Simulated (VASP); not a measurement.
Write the native input for VASP 6.6.1 that does the following.

* Task: single point
* Functional: PBE
* Potentials or basis: VASP PAW PBE potentials, release 64 (Ta_pv)
* Cutoff: 500 eV
* k mesh: 13 × 13 × 13
* Occupations: gaussian, width 0.025 eV
* Spin: no spin polarisation
* Dipole correction: no
* Further INCAR settings: ALGO = Normal; EDIFF = 1e-06; NBANDS = 12

The structure of Ta lies in POSCAR:

```
Ta
1.0
   -1.6512800000      1.6512800000      1.6512800000
    1.6512800000     -1.6512800000      1.6512800000
    1.6512800000      1.6512800000     -1.6512800000
Ta
1
Direct
    0.0000000000      0.0000000000      0.0000000000
```

The input as run:

INCAR

```
PREC = Accurate
ENCUT = 500
EDIFF = 1E-6
ISMEAR = 0
SIGMA = 0.025
LREAL = F
LASPH = T
NELM = 120
ALGO = Normal
ISIF = 2
LWAVE = F
LCHARG = F
GGA = PE
NBANDS = 12
GGA_COMPAT = F
```

KPOINTS

```
Automatic mesh
0
Gamma
  13 13 13
```

Potentials or basis: VASP PAW PBE potentials, release 64 (Ta_pv).

Command:

```bash
$ cat potpaw_PBE.64/Ta_pv/POTCAR > POTCAR
$ mpirun -np 1 vasp_std > vasp.out
```

It gave:

| Property | Result |
| --- | --- |
| Pressure | 4.1 GPa |
| Band gap on the k mesh | zero (an odd number of electrons rules out a gap without spin polarisation) |

Caveat: the cell stands under pressure; spin-orbit coupling is left out, which moves the levels of the heavy elements.

Run time: 9.2 s on 1 thread of Intel Xeon 8259CL (shared host), peak memory 0.15 GiB.
